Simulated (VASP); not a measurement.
Runs of VASP 6.6.1 on HfB12. The structure is that of space group I4/mmm (No. 139), or close to it. The cells are those of the table. 

| task | cell | k mesh | gap on the mesh (eV) | pressure (GPa) | largest force (eV/Å) |
| --- | --- | --- | --- | --- | --- |
| single point | a = 5.537 Å, angles 98.4, 98.4, 135.2°, 13 atoms | 6 × 6 × 6 | none | -32.1 | 0.87 |
| single point | a = 5.035 Å, angles 106.3, 106.3, 116.0°, 13 atoms | 10 × 10 × 10 | none | 0.0 | 0.02 |
| single point | a = 5.035 Å, angles 106.4, 106.4, 115.8°, 13 atoms | 6 × 6 × 6 | none | (a) | 0.02 |
| relaxation of cell and atoms | relaxed from a = 5.537 Å, angles 98.4, 98.4, 135.2°, 13 atoms | 6 × 6 × 6 | none | 0.1 | 0.03 |

Alike in all rows: level PBE; potentials or basis VASP PAW PBE potentials, release 64 (Hf_pv, B); no spin polarisation; cutoff (eV) 500; smearing gaussian 0.1 eV.

Task: Estimate the missing entries.

Result: (a) 0.2.

Caveats: spin-orbit coupling is left out, which moves the levels of the heavy elements.

A k mesh can miss the band edges, and the runs leave out spin-orbit coupling on Hf.

A gap of «none» marks levels without a gap at the run's occupations.

Wall time of the runs with 13 atoms in the input: PBE single point (3 runs), 2.1 to 5.8 min each; PBE cell relaxation, 32 min. They ran on one MPI rank of AMD EPYC 9R14 (Zen 4). Launch command: `mpirun -np 1 vasp_std > vasp.out`. Each time covers all that its run computed. The hosts were shared with other jobs.
